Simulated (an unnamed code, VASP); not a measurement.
Zn2InO: VASP beside the unnamed code

```xyz
4
Lattice="3.8323 0.0000 0.0000 -1.9162 3.3189 0.0000 0.0000 0.0000 4.8528" Properties=species:S:1:pos:R:3 pbc="T T T"
Zn    0.0000    0.0000    1.2141
Zn    0.0000    0.0000    3.6387
In    1.9162    1.1063    2.4264
O     0.0000    2.2126    0.0000
```

Change from the starting cell: species swapped into the BiPt2Pb type (P-6m2, No. 187).

Alike in both runs: task single point; functional PBE; k mesh 6 × 6 × 4; occupations gaussian, width 0.1 eV; collinear spin.

|  | VASP | unnamed code |
| --- | --- | --- |
| version | VASP 6.6.1 | unnamed code |
| potentials or method | VASP PAW PBE potentials, release 64 (Zn, In_d, O) | scalar-relativistic, plane waves, PAW |
| plane-wave cutoff (eV) | 520 | 420 |
| valence electrons in the cell | 43 | 43 |

```csv
,VASP,unnamed code,unnamed code less VASP
gap on the k mesh at the Fermi level (eV),none,none,-
pressure (GPa),14.2,14.0,-0.24
"traceless stress, the component that is largest in VASP (GPa)",0.60,0.52,-0.077
rms of the force components (eV/Å),0.856,0.852,-0.0033
net moment per atom (μB),0.00,0.00,0.000
```

Atom by atom the forces differ by 0.003 eV/Å (rms over components). A gap of «none» marks a metal or a gap that the smearing closes. The unnamed code's warnings: seeded moment not kept.

How long it took:

|  | VASP | unnamed code |
| --- | --- | --- |
| wall time | not given | 6.9 s |
| run on | 1 core | 1 thread |
| processor | Intel Xeon 6975P-C (Granite Rapids) | Intel Xeon 6975P-C (Granite Rapids) |
| launch command | `mpirun -np 1 vasp_std > vasp.out` | `dft run input.yaml --threads 1 --pin off --max-ram 2560MiB --backend cpu --events-out ev --progress --plain --runs-dir out` |

Each time is that of a single run on a host shared with other jobs, which can slow it. A time includes anything else that the run computed. The unnamed code was a development build. These times show the scale of the cost.
